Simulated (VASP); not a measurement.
Here is a VASP 6.6.1 calculation.

Contents of POSCAR:

```
W
1.0
   -1.5823450000      1.5823450000      1.5823450000
    1.5823450000     -1.5823450000      1.5823450000
    1.5823450000      1.5823450000     -1.5823450000
W
1
Direct
    0.0000000000      0.0000000000      0.0000000000
```

File INCAR.step1:

```
PREC = Accurate ; ENCUT = 550
ISMEAR = 1 ; SIGMA = 0.1
LREAL = F ; LASPH = T
NELM = 120 ; NBANDS = 13
GGA = PE ; ALGO = Normal
EDIFF = 1E-5 ; LWAVE = T
LCHARG = F ; GGA_COMPAT = F
```

File INCAR.step2:

```
PREC = Accurate ; ENCUT = 550
EDIFF = 1E-6 ; ISMEAR = 1
SIGMA = 0.1 ; LREAL = F
LASPH = T ; NELM = 120
ALGO = Normal ; ISIF = 2
LWAVE = F ; LCHARG = T
METAGGA = R2SCAN ; LMIXTAU = T
LELF = T ; LVHAR = T
NBANDS = 13 ; ISTART = 1
GGA_COMPAT = F
```

File KPOINTS:

```
Automatic mesh
0
Gamma
  9 9 9
```

Potentials or basis: VASP PAW PBE potentials, release 64 (W_sv).

Command:

```sh
$ cat potpaw_PBE.64/W_sv/POTCAR > POTCAR
$ cp INCAR.step1 INCAR
$ mpirun -np 1 vasp_std > vasp.out
$ cp INCAR.step2 INCAR
$ mpirun -np 1 vasp_std > vasp.out
```

Q: What does it give for the pressure?

A: 2.7 GPa.

Q: Estimate the band gap on the k mesh.

A: Zero (bands 7 and 8 overlap by 5.42 eV).

Caveat: the PAW data sets were made with another functional, which shifts forces and pressure a little; spin-orbit coupling is left out, which moves the levels of the heavy elements.

Run time: the r2SCAN single point behind this needed 24 s of wall time on one MPI rank of Intel Xeon (Emerald Rapids). The host was shared, so the time is rough.
